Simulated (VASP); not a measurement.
Cu (a cell with a defect), 26 atoms in the cell. The cell holds a defect, 26 atoms: a = 7.560 Å, b = 7.560 Å, c = 7.560 Å, α = 60.00°, β = 60.00°, γ = 60.00°. 

| Quantity | Value |
| --- | --- |
| Program | VASP 6.6.1 |
| Task | single point |
| Functional | PBEsol |
| Potentials or basis | VASP PAW PBE potentials, release 64 (Cu) |
| Cutoff | 520 eV |
| k mesh | 4 × 4 × 4 |
| Occupations | methfessel-paxton, width 0.1 eV |
| Spin | no spin polarisation |
| Dipole correction | no |
| Further INCAR settings | LREAL = Auto; ALGO = Fast; EDIFF = 1e-06; NBANDS = 162 |

Potentials or basis: VASP PAW PBE potentials, release 64 (Cu).

Command:

```bash
$ cat potpaw_PBE.64/Cu/POTCAR > POTCAR
$ mpirun -np 1 vasp_std > vasp.out
```

Hardware: 1 thread of Intel(R) Xeon(R) 6975P-C (Granite Rapids), with other jobs on the host.

Question: Estimate the wall time of this run.

Answer: Run time: 9.9 min on 1 thread of Intel(R) Xeon(R) 6975P-C (Granite Rapids), on a shared host, peak memory 0.57 GiB. Counts: scf iterations 17, k points 8.
